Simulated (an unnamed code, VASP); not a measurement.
Si2B3 in VASP and in the unnamed code

INCAR

```
PREC = Accurate
ENCUT = 500
EDIFF = 1E-7
ISMEAR = 0
SIGMA = 0.2
LREAL = False
LASPH = True
NELM = 120
ALGO = Normal
ISIF = 3
LWAVE = False
LCHARG = False
GGA = PE
IBRION = 2
NSW = 36
EDIFFG = -0.08
GGA_COMPAT = False
NELMIN = 4
```

File KPOINTS:

```
Automatic mesh
0
Gamma
  3 3 5
```

POSCAR

```
Si2B3
1.0
    6.4337001000      0.0000000000      0.0000000000
    0.0000000000      6.4337001000      0.0000000000
    0.0000000000      0.0000000000      3.2586847000
Si B
4 6
Direct
    0.8707259900      0.3707259900      0.0000000000
    0.1292740100      0.6292740100      0.0000000000
    0.3707259900      0.1292740100      0.0000000000
    0.6292740100      0.8707259900      0.0000000000
    0.3379160000      0.8379160000      0.5000000000
    0.8379160000      0.6620840000      0.5000000000
    0.0000000000      0.0000000000      0.0000000000
    0.6620840000      0.1620840000      0.5000000000
    0.1620840000      0.3379160000      0.5000000000
    0.5000000000      0.5000000000      0.0000000000
```

Input for the unnamed code:

```yaml
crystal:
  lattice:
    - [6.4337001, 0.0, 0.0]
    - [0.0, 6.4337001, 0.0]
    - [0.0, 0.0, 3.2586847]
  atoms:
    - { symbol: Si, position: [0.87072599, 0.37072599, 0.0] }
    - { symbol: Si, position: [0.12927401, 0.62927401, 0.0] }
    - { symbol: Si, position: [0.37072599, 0.12927401, 0.0] }
    - { symbol: Si, position: [0.62927401, 0.87072599, 0.0] }
    - { symbol: B, position: [0.337916, 0.837916, 0.5] }
    - { symbol: B, position: [0.837916, 0.662084, 0.5] }
    - { symbol: B, position: [0.0, 0.0, 0.0] }
    - { symbol: B, position: [0.662084, 0.162084, 0.5] }
    - { symbol: B, position: [0.162084, 0.337916, 0.5] }
    - { symbol: B, position: [0.5, 0.5, 0.0] }
basis:
  ecutwfc: 420
kpoints:
  mp_grid: { grid: [3, 3, 5] }
hamiltonian:
  xc: pbe
scf:
  occupations: { method: gaussian, width: 0.2 }
  lower_state_search: "off"
output:
  forces: true
  stress: true
  eigenvalues: true
relax:
  adjacent_minimum: "off"
  f_tol: 0.08
  max_steps: 16
  cell: { stress_tol: 0.8 }
```

Change from the starting cell: species swapped into the Yb3Ag2 type (P4/mbm, No. 127).

Alike in both runs: task relaxation of cell and atoms; functional PBE; k mesh 3 × 3 × 5; occupations gaussian, width 0.2 eV; no spin polarisation.

|  | VASP | unnamed code |
| --- | --- | --- |
| version | VASP 6.6.1 | unnamed code |
| potentials or method | VASP PAW PBE potentials, release 64 (Si, B), cutoff 500 eV | scalar-relativistic, plane waves, PAW |
| valence electrons in the cell | 34 | 34 |

|  | VASP | unnamed code | unnamed code less VASP |
| --- | --- | --- | --- |
| gap on the k mesh at the Fermi level, each at its own relaxed structure (eV) | none | none | - |
| relaxed volume (Å³/atom) | 10.11 | 10.24 | +0.138 |
| relaxed cell length with the largest relative difference (Å) | 5.811 | 5.838 | +0.0267 |

A gap of «none» marks a metal or a gap that the smearing closes.

The k mesh is coarse, so the values compare programs but aren't converged. Noted on VASP's run: the volume moved by over 15 %.

Cost of the runs:

- unnamed code: 63 s of wall time on 1 thread of an Intel Xeon at 2.5 GHz (Skylake/Cascade Lake), started by `dft run input.yaml --threads 1 --pin off --max-ram 2560MiB --backend cpu --events-out ev --progress --plain --runs-dir out`.

Each run was timed once on a host shared with other jobs, which can slow it. The unnamed code's time covers its whole relaxation, of 15 steps. The unnamed code was a development build.
